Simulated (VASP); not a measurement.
Ga3BSb2, 6 atoms in the cell. It takes space group R-3m (No. 166, trigonal). Conventional cell: a = 4.152 Å, b = 4.152 Å, c = 24.715 Å, α = 90.00°, β = 90.00°, γ = 120.00°. Within 3.3 Å of Ga (site symmetry 3m) lie 3 B at 2.51 Å and 3 Ga at 2.81 Å and 3 Sb at 3.01 Å. Ga (site symmetry -3m) has 6 Sb at 2.86 Å within 3.8 Å. B (site symmetry -3m) has 6 Ga at 2.51 Å and 2 Sb at 2.56 Å within 3.3 Å. Sb (site symmetry 3m) has 1 B at 2.56 Å and 6 Ga at 2.86 to 3.01 Å within 3.4 Å. 

```yaml
Program: VASP 6.6.1
Task: single point
Functional: PBE
Potentials_or_basis: VASP PAW PBE potentials, release 64 (Ga_d, B, Sb)
Cutoff: 500 eV
k_mesh: 4 × 4 × 4
Occupations: gaussian, width 0.2 eV
Spin: no spin polarisation
Dipole_correction: no
Further_INCAR_settings: ALGO = Normal; EDIFF = 1e-06; NBANDS = 35
```

Potentials or basis: VASP PAW PBE potentials, release 64 (Ga_d, B, Sb).

Launch:

```bash
$ cat potpaw_PBE.64/Ga_d/POTCAR potpaw_PBE.64/B/POTCAR potpaw_PBE.64/Sb/POTCAR > POTCAR
$ mpirun -np 1 vasp_std > vasp.out
```

Hardware: 1 thread of Intel Xeon 8481C (shared host).

Task: How long does it take, and how much memory?

Result: It took 2.2 min on 1 thread of Intel Xeon 8481C, on a shared host, peak memory 0.55 GiB. Counts: scf iterations 13, k points 13.
